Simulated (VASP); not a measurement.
A run of VASP 6.6.1 is set up as follows.

INCAR

```
  PREC = Accurate
  ENCUT = 520
  EDIFF = 1E-6
  ISMEAR = 0
  SIGMA = 0.04
  LREAL = F
  LASPH = T
  NELM = 120
  ALGO = Normal
  ISIF = 2
  LWAVE = F
  LCHARG = F
  LDIPOL = T
  IDIPOL = 3
  DIPOL = 0.5 0.5 0.397
  GGA = PE
  IVDW = 12
  NBANDS = 16
  GGA_COMPAT = F
  NELMDL = -8
```

File KPOINTS:

```
Automatic mesh
0
Gamma
  12 12 1
```

Contents of POSCAR:

```
GaN
1.0
    3.2056406790      0.0000000000      0.0000000000
   -1.6028203395      2.7761662634      0.0000000000
    0.0000000000      0.0000000000     18.2000000000
Ga N
1 1
Direct
    0.3333333333      0.6666666667      0.3975633330
    0.6666666667      0.3333333333      0.3969249280
```

Potentials or basis: VASP PAW PBE potentials, release 64 (Ga_d, N).

Command:

```console
$ cat potpaw_PBE.64/Ga_d/POTCAR potpaw_PBE.64/N/POTCAR > POTCAR
$ mpirun -np 1 vasp_std > vasp.out
```

Question: What does it give for the largest force?

Answer: 0.040 eV/Å.

Question: What does it give for the dispersion energy per atom?

Answer: -0.089 eV.

Question: Estimate the band gap on the k mesh.

Answer: 2.19 eV (least direct gap 2.49 eV).

Forces in eV/Å, atoms in the order of the input:
```
Ga   0.000  0.000 -0.040
N    0.000  0.000  0.040
```

Cost: the PBE+D3(BJ) single point behind this (2 atoms in its input) took 35 s (wall time) on one MPI rank of Intel Xeon 8481C. The host was shared with other jobs.
